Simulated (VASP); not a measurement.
A run of VASP 6.6.1 is set up as follows.

File POSCAR:

```
SrCl2
1.0
    4.2051454097      0.0000000000      0.0000000000
   -2.1025727049      3.6417627514      0.0000000000
    0.0000000000      0.0000000000     31.1533909600
Sr Cl
1 2
Direct
    0.3333333333      0.6666666667      0.2888931100
    0.6666666667      0.3333333333      0.3415996327
    0.6666666667      0.3333333333      0.2361865872
```

INCAR.step1

```
SYSTEM = SrCl2
PREC = Accurate
ENCUT = 520
EDIFF = 1E-5
ISMEAR = -1
SIGMA = 0.02
LREAL = .FALSE.
LASPH = .TRUE.
NELM = 60
ALGO = Normal
ISIF = 2
LWAVE = .TRUE.
LCHARG = .FALSE.
LDIPOL = .TRUE.
IDIPOL = 3
DIPOL = 0.5 0.5 0.289
GGA = PE
NBANDS = 19
```

The input INCAR.step2:

```
SYSTEM = SrCl2
PREC = Accurate
ENCUT = 520
EDIFF = 1E-6
ISMEAR = -1
SIGMA = 0.02
LREAL = .FALSE.
LASPH = .TRUE.
NELM = 60
ALGO = Normal
ISIF = 2
LWAVE = .FALSE.
LCHARG = .FALSE.
LDIPOL = .TRUE.
IDIPOL = 3
DIPOL = 0.5 0.5 0.289
GGA = PE
LHFCALC = .TRUE.
HFSCREEN = 0.2079
PRECFOCK = Normal
ISTART = 1
NBANDS = 19
```

The input KPOINTS:

```
regular mesh
0
G
  6 6 1
  0 0 0
```

Potentials or basis: VASP PAW PBE potentials, release 64 (Sr_sv, Cl).

Run with:

```console
$ cat potpaw_PBE.64/Sr_sv/POTCAR potpaw_PBE.64/Cl/POTCAR > POTCAR
$ cp INCAR.step1 INCAR
$ mpirun -np 1 vasp_std > vasp.out
$ cp INCAR.step2 INCAR
$ mpirun -np 1 vasp_std > vasp.out
```

(1) Estimate the band gap on the k mesh.

(2) Estimate the largest force.

## Answers

(1) 6.27 eV (least direct gap 6.29 eV).

(2) 0.018 eV/Å.

Caveat: the PAW data sets were made with another functional, which shifts forces and pressure a little.

Cost: the HSE06 single point behind this (3 atoms in its input) took 54 min on one MPI rank of Intel Xeon Platinum 8375C (Ice Lake). The host was shared, so the time is rough.
